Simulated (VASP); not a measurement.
# SiO2 (P6_322) in VASP: settings compared

The runs below take SiO2 through relaxation of cell and atoms, single point, with PBEsol, LDA, PBE, r2SCAN.

All numbers are computed with VASP 6.6.1; they aren't measurements. Logs are shortened: lines on timing, memory, paths and dates and some standing lists are left out, and cuts for length are marked.

## 1. The cell of the first run

The structure is hexagonal, space group P6_322 (No. 182). The conventional cell has a = 5.099 Å, b = 5.099 Å, c = 8.629 Å, α = 90.00°, β = 90.00°, γ = 120.00°. Si (site symmetry 3) has 4 O at 1.62 Å within 2.1 Å. Within 2.2 Å of O (site symmetry 2) lie 2 Si at 1.62 Å. Within 2.1 Å of O (site symmetry 32) lie 2 Si at 1.62 Å.

## 2. Relaxation of cell and atoms, PBEsol

INCAR

```
PREC     = Accurate       # precision mode
ENCUT    = 600            # plane-wave cutoff, eV
EDIFF    = 1E-6           # SCF threshold, eV
ISMEAR   = -1             # smearing method
SIGMA    = 0.02           # smearing width, eV
LREAL    = False          # projectors in reciprocal space
LASPH    = True           # aspherical terms in the spheres
NELM     = 100            # most SCF steps
ALGO     = Normal         # electronic algorithm
ISIF     = 3              # what is computed and relaxed
LWAVE    = False          # write WAVECAR
LCHARG   = False          # write CHGCAR
GGA      = PS             # functional
IBRION   = 2              # ionic algorithm
NSW      = 80             # ionic steps
EDIFFG   = -0.005         # ionic threshold
```

KPOINTS

```
regular mesh
0
Gamma
  6 6 4
```

POSCAR

```
SiO2
1.0
    5.0993038454      0.0000000000      0.0000000000
   -2.5496519227      4.4161266717      0.0000000000
    0.0000000000      0.0000000000      8.6285752470
Si O
4 8
Direct
    0.6666666667      0.3333333333      0.9372042616
    0.6666666667      0.3333333333      0.5627957384
    0.3333333333      0.6666666667      0.0627957384
    0.3333333333      0.6666666667      0.4372042616
    0.0000000000      0.4173776230      0.0000000000
    0.4173776230      0.4173776230      0.5000000000
    0.5826223770      0.0000000000      0.5000000000
    0.5826223770      0.5826223770      0.0000000000
    0.0000000000      0.5826223770      0.5000000000
    0.6666666667      0.3333333333      0.7500000000
    0.3333333333      0.6666666667      0.2500000000
    0.4173776230      0.0000000000      0.0000000000
```

Potentials or basis: VASP PAW PBE potentials, release 64 (Si, O).

Started as:

```sh
$ cat potpaw_PBE.64/Si/POTCAR potpaw_PBE.64/O/POTCAR > POTCAR
$ mpirun -np 1 vasp_std > vasp.out
```

OUTCAR:

```text
PREC = Accurate
   ENCUT = 600
   EDIFF = 1E-6
   ISMEAR = -1
   LREAL = False
   LASPH = True
   NELM = 100
   ISIF = 3
   GGA = PS
   IBRION = 2
   NSW = 80
   EDIFFG = -0.005

 ion  position               nearest neighbor table
   1  0.667  0.333  0.937-  10 1.62   5 1.62  12 1.62   8 1.62   3 3.14   3 3.14   3 3.14
   2  0.667  0.333  0.563-  10 1.62   7 1.62   9 1.62   6 1.62   4 3.14   4 3.14   4 3.14
   3  0.333  0.667  0.063-  11 1.62  12 1.62   5 1.62   8 1.62   1 3.14   1 3.14   1 3.14
   4  0.333  0.667  0.437-  11 1.62   9 1.62   7 1.62   6 1.62   2 3.14   2 3.14   2 3.14
   5  0.000  0.417  0.000-   1 1.62   3 1.62
   6  0.417  0.417  0.500-   4 1.62   2 1.62
   7  0.583  0.000  0.500-   2 1.62   4 1.62
   8  0.583  0.583  0.000-   1 1.62   3 1.62
   9  0.000  0.583  0.500-   4 1.62   2 1.62
  10  0.667  0.333  0.750-   1 1.62   2 1.62
  11  0.333  0.667  0.250-   3 1.62   4 1.62
  12  0.417  0.000  0.000-   3 1.62   1 1.62

  LATTYP: Found a hexagonal cell.
 ALAT       =     5.0993038454
 C/A-ratio  =     1.6921084737

  Lattice vectors:

 A1 = (   5.0993038454,   0.0000000000,   0.0000000000)
 A2 = (  -2.5496519227,   4.4161266717,   0.0000000000)
 A3 = (   0.0000000000,   0.0000000000,   8.6285752470)

Analysis of symmetry for initial positions (statically):
=====================================================================
 Subroutine PRICEL returns:
 Original cell was already a primitive cell.

 Routine SETGRP: Setting up the symmetry group for a
 hexagonal supercell.

 Subroutine GETGRP returns: Found 12 space group operations
 (whereof  6 operations were pure point group operations)
 out of a pool of 24 trial point group operations.

The static configuration has the point symmetry D_3 .
 The point group associated with its full space group is D_6 .

Analysis of symmetry for dynamics (positions and initial velocities):
=====================================================================
 Subroutine PRICEL returns:
 Original cell was already a primitive cell.

 Routine SETGRP: Setting up the symmetry group for a
 hexagonal supercell.

 Subroutine GETGRP returns: Found 12 space group operations
 (whereof  6 operations were pure point group operations)
 out of a pool of 24 trial point group operations.

The dynamic configuration has the point symmetry D_3 .
 The point group associated with its full space group is D_6 .

 Subroutine INISYM returns: Found 12 space group operations
 (whereof  6 operations are pure point group operations),
 and found     1 'primitive' translations

[... 115 lines left out ...]
   NFREE  =      1    steps in history (QN), initial steepest desc. (CG)
   ISIF   =      3    stress and relaxation
   ISYM   =      2    0-nonsym 1-usesym 2-fastsym
   POTIM  = 0.5000    time-step for ionic-motion
   TEBEG  =    0.0;   TEEND  =   0.0 temperature during run
   PSTRESS=    0.0 pullay stress
   NELECT =      64.0000    total number of electrons
   NUPDOWN=      -1.0000    fix difference up-down
   EMIN   =  10.00;   EMAX   =-10.00  energy-range for DOS
   EFERMI =   0.00;   METHOD = LEGACY
   ISMEAR =    -1;   SIGMA  =   0.02  broadening in eV -4-tet -1-fermi 0-gaus
   EFERMI_NEDOS =   21; number of points for ismear=-14 and -15
   IALGO  =     38    algorithm
   IMIX   =      4    mixing-type and parameters
     AMIX     =   0.40;   BMIX     =  1.00
     AMIX_MAG =   1.60;   BMIX_MAG =  1.00
  volume/ion in A,a.u.               =      16.19       109.27
  Fermi-wavevector in a.u.,A,eV,Ry     =   1.130588  2.136501 17.391360  1.278229
  Thomas-Fermi vector in A             =   2.267285
   LORBIT       =      0    0 simple, 1 ext, 2 COOP (PROOUT), +10 PAW based schemes
   GGA     = PS    functional components
   LHFCALC =     F    Hartree Fock is set to
   AEXX    =    0.0000 exact exchange contribution
   IVDW    =     0    specifies the selected vdW correction
   LEPSILON=     F    determine dielectric tensor
   LRPA    =     F    only Hartree local field effects (RPA)
 conjugate gradient relaxation of ions
 non-spin polarized calculation
  energy-cutoff  :      600.00
  volume of cell :      194.31
 maximum number of plane-waves:      6528
 NGX is ok and might be reduce to    42

--------------------------------------- Ionic step        1  -------------------------------------------

 number of electron      63.9999960 magnetization

 Free energy of the ion-electron system (eV)
  ---------------------------------------------------
  ext. energy  EPLUGINS =         0.00000000
  ---------------------------------------------------
  free energy    TOTEN  =       -98.69481867 eV

  energy without entropy =      -98.69481867  energy(sigma->0) =      -98.69481867

------------------------ aborting loop because EDIFF is reached ----------------------------------------

  FORCE on cell =-STRESS in cart. coord.  units (eV):
  Direction    XX          YY          ZZ          XY          YZ          ZX
  --------------------------------------------------------------------------------------
  -------------------------------------------------------------------------------------
  Total       -2.1274887     -2.1274887     -2.0906187      0.0000000      0.0000000      0.0000000
  in kB      -17.5422922    -17.5422922    -17.2382794      0.0000000      0.0000000      0.0000000
  external PRESSURE =     -17.4409546 kB  Pullay stress =       0.0000000 kB
[... 119 lines left out ...]
  FREE ENERGIE OF THE ION-ELECTRON SYSTEM (eV)
  ---------------------------------------------------
  free  energy   TOTEN  =       -98.7069411453 eV

  energy  without entropy=      -98.7069411453  energy(sigma->0) =      -98.70694115

[... ionic steps 4 to 17 ...]

--------------------------------------- Ionic step       18  -------------------------------------------

 number of electron      63.9999972 magnetization

------------------------ aborting loop because EDIFF is reached ----------------------------------------
[... 87 lines left out ...]
--------------------------------------- Ionic step       20  -------------------------------------------

 number of electron      63.9999974 magnetization

 Free energy of the ion-electron system (eV)
  ---------------------------------------------------
  ext. energy  EPLUGINS =         0.00000000
  ---------------------------------------------------
  free energy    TOTEN  =       -98.70772381 eV

  energy without entropy =      -98.70772381  energy(sigma->0) =      -98.70772381

 E-fermi :  -0.1714     XC(G=0):  -7.9294

 val. band max:       -0.6027482593   @ k =   0.0000   0.0000   0.2500
 cond. band min:       4.9286526167   @ k =   0.0000   0.0000   0.0000
 fundamental gap:      5.5314008760
 Fermi energy:        -0.1713783861

 k-point     1 :       0.0000    0.0000    0.0000
  band No.  band energies     occupation
      1     -19.9406      2.00000
      2     -19.5411      2.00000
      3     -18.5362      2.00000
      4     -17.8883      2.00000
      5     -17.8736      2.00000
      6     -17.8736      2.00000
[... 910 lines left out ...]
  FREE ENERGIE OF THE ION-ELECTRON SYSTEM (eV)
  ---------------------------------------------------
  free  energy   TOTEN  =       -98.7077238145 eV

  energy  without entropy=      -98.7077238145  energy(sigma->0) =      -98.70772381

 reached required accuracy - stopping structural energy minimisation
```

It took 33 min on 1 thread of AMD EPYC 7R13 (Zen 3), shared host; peak memory 0.39 GiB.

Results:

| Property | Result |
| --- | --- |
| Free energy | -98.7077 eV |
| Relaxed volume | 15.92 Å³/atom |
| Relaxed cell | a = 5.063 Å, b = 5.063 Å, c = 8.602 Å, α = 90.00°, β = 90.00°, γ = 120.00° |
| Space group after relaxing (to 0.1 Å) | P6_322 (No. 182) |
| Energy gained by relaxing | 1.1 meV/atom |
| Ionic steps | 20 |
| Pressure after relaxing | 0.0 GPa |
| Largest force after relaxing | 0.003 eV/Å |
| Band gap on the k mesh | 5.53 eV (least direct gap 5.59 eV) |

Forces in eV/Å, atoms in the order of the input:
```
Si   0.000  0.000  0.003
Si   0.000  0.000 -0.003
Si   0.000  0.000 -0.003
Si   0.000  0.000  0.003
O    0.001 -0.002  0.000
O   -0.001 -0.002  0.000
O    0.003  0.000  0.000
O    0.001  0.002  0.000
O   -0.001  0.002  0.000
O    0.000  0.000  0.000
O    0.000  0.000  0.000
O   -0.003  0.000  0.000
```

Step by step:
```csv
step,energy change (eV),largest force (eV/Å),pressure (GPa),volume (Å³)
1,0.0000,0.0969,-1.74,194.31
2,0.0105,0.1660,2.45,189.39
3,-0.0121,0.0120,-0.02,192.21
4,-0.0121,0.0143,0.02,192.17
5,-0.0121,0.0174,-0.04,192.21
6,-0.0121,0.0135,-0.04,192.20
7,-0.0122,0.0114,-0.04,192.20
8,-0.0122,0.0061,-0.07,192.17
9,-0.0123,0.0059,-0.13,192.12
10,-0.0124,0.0285,-0.24,192.03
11,-0.0124,0.0166,-0.19,192.08
12,-0.0124,0.0163,-0.18,192.06
13,-0.0125,0.0143,-0.17,192.00
14,-0.0126,0.0106,-0.14,191.88
15,-0.0127,0.0031,-0.08,191.64
16,-0.0129,0.0122,0.04,191.17
17,-0.0129,0.0174,0.08,191.02
18,-0.0129,0.0150,0.06,191.10
19,-0.0129,0.0085,0.04,191.04
20,-0.0129,0.0032,0.02,190.99
```

Final structure:
```yaml
crystal:
  lattice:
    - [5.06334, 0.00000, 0.00000]
    - [-2.53167, 4.38498, 0.00000]
    - [0.00000, 0.00000, 8.60230]
  atoms:
    - { symbol: Si, position: [0.66667, 0.33333, 0.93707] }
    - { symbol: Si, position: [0.66667, 0.33333, 0.56293] }
    - { symbol: Si, position: [0.33333, 0.66667, 0.06293] }
    - { symbol: Si, position: [0.33333, 0.66667, 0.43707] }
    - { symbol: O, position: [0.00000, 0.41395, 0.00000] }
    - { symbol: O, position: [0.41395, 0.41395, 0.50000] }
    - { symbol: O, position: [0.58605, 0.00000, 0.50000] }
    - { symbol: O, position: [0.58605, 0.58605, 0.00000] }
    - { symbol: O, position: [0.00000, 0.58605, 0.50000] }
    - { symbol: O, position: [0.66667, 0.33333, 0.75000] }
    - { symbol: O, position: [0.33333, 0.66667, 0.25000] }
    - { symbol: O, position: [0.41395, 0.00000, 0.00000] }
```

Caveat: the PAW data sets were made with another functional, which shifts forces and pressure a little. A k mesh can miss the band edges.

(Continued in part 2 of 2.)
